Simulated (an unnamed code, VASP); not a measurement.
V: VASP beside the unnamed code

File INCAR:

```
PREC     = Accurate       # precision mode
ENCUT    = 520            # plane-wave cutoff, eV
EDIFF    = 1E-6           # SCF threshold, eV
ISMEAR   = 0              # smearing method
SIGMA    = 0.1            # smearing width, eV
LREAL    = F              # projectors in reciprocal space
LASPH    = T              # aspherical terms in the spheres
NELM     = 150            # most SCF steps
ALGO     = Fast           # electronic algorithm
ISIF     = 2              # what is computed and relaxed
LWAVE    = F              # write WAVECAR
LCHARG   = T              # write CHGCAR
ISPIN    = 2              # spin polarisation
MAGMOM   = 2 2 2 2        # initial moments
LORBIT   = 11             # projections on sites
LMAXMIX  = 4              # l up to which the mixer works
GGA      = PS             # functional
LELF     = T              # ELF
LVHAR    = T            
NBANDS   = 38             # bands
```

KPOINTS

```
regular mesh
0
Gamma
  6 6 4
```

POSCAR

```
V
1.0
    1.5118855153     -4.7960114534      0.0000000000
    1.5118855153      4.7960114534      0.0000000000
    0.0000000000      0.0000000000      4.0012438411
V
4
Direct
    0.0980000000      0.9020000000      0.9100000000
    0.5980000000      0.4020000000      0.5900000000
    0.9020000000      0.0980000000      0.0900000000
    0.4020000000      0.5980000000      0.4100000000
```

Input for the unnamed code:

```yaml
crystal:
  lattice:
    - [1.5118855153, -4.7960114534, 0.0]
    - [1.5118855153, 4.7960114534, 0.0]
    - [0.0, 0.0, 4.0012438411]
  atoms:
    - { symbol: V, position: [0.098, 0.902, 0.91], spin: 2.0 }
    - { symbol: V, position: [0.598, 0.402, 0.59], spin: 2.0 }
    - { symbol: V, position: [0.902, 0.098, 0.09], spin: 2.0 }
    - { symbol: V, position: [0.402, 0.598, 0.41], spin: 2.0 }
basis:
  ecutwfc: 420
kpoints:
  mp_grid: { grid: [6, 6, 4] }
hamiltonian:
  xc: pbesol
scf:
  occupations: { method: gaussian, width: 0.1 }
  lower_state_search: "off"
output:
  forces: true
  stress: true
  eigenvalues: true
  populations: true
magnetization:
  spin_polarized: true
```

Alike in both runs: task single point; functional PBEsol; k mesh 6 × 6 × 4; occupations gaussian, width 0.1 eV; collinear spin.

|  | VASP | unnamed code |
| --- | --- | --- |
| version | VASP 6.6.1 | unnamed code |
| potentials or method | VASP PAW PBE potentials, release 64 (V_sv) | scalar-relativistic, plane waves, PAW |
| plane-wave cutoff (eV) | 520 | 420 |
| valence electrons in the cell | 52 | 52 |

|  | VASP | unnamed code | unnamed code less VASP |
| --- | --- | --- | --- |
| gap on the k mesh at the Fermi level (eV) | none | none | - |
| pressure (GPa) | 25.0 | 19.8 | -5.22 |
| traceless stress, the component that is largest in VASP (GPa) | -4.78 | -3.19 | +1.596 |
| rms of the force components (eV/Å) | 3.743 | 3.409 | -0.3335 |
| net moment per atom (μB) | 0.09 | 0.00 | -0.091 |
| size of the moment on the site where the two differ most (μB) | 0.09 | 0.00 | -0.092 |

VASP's potentials were made for PBE, not for PBEsol. Site moments also hang on the region over which each program counts them. Atom by atom the forces differ by 0.335 eV/Å (rms over components). A gap of «none» marks a metal or a gap that the smearing closes. With one functional, cell and mesh, what is left measures potentials, basis and numerics. The unnamed code's warnings: seeded moment not kept.

The k mesh is coarse, so the values compare programs but aren't converged.
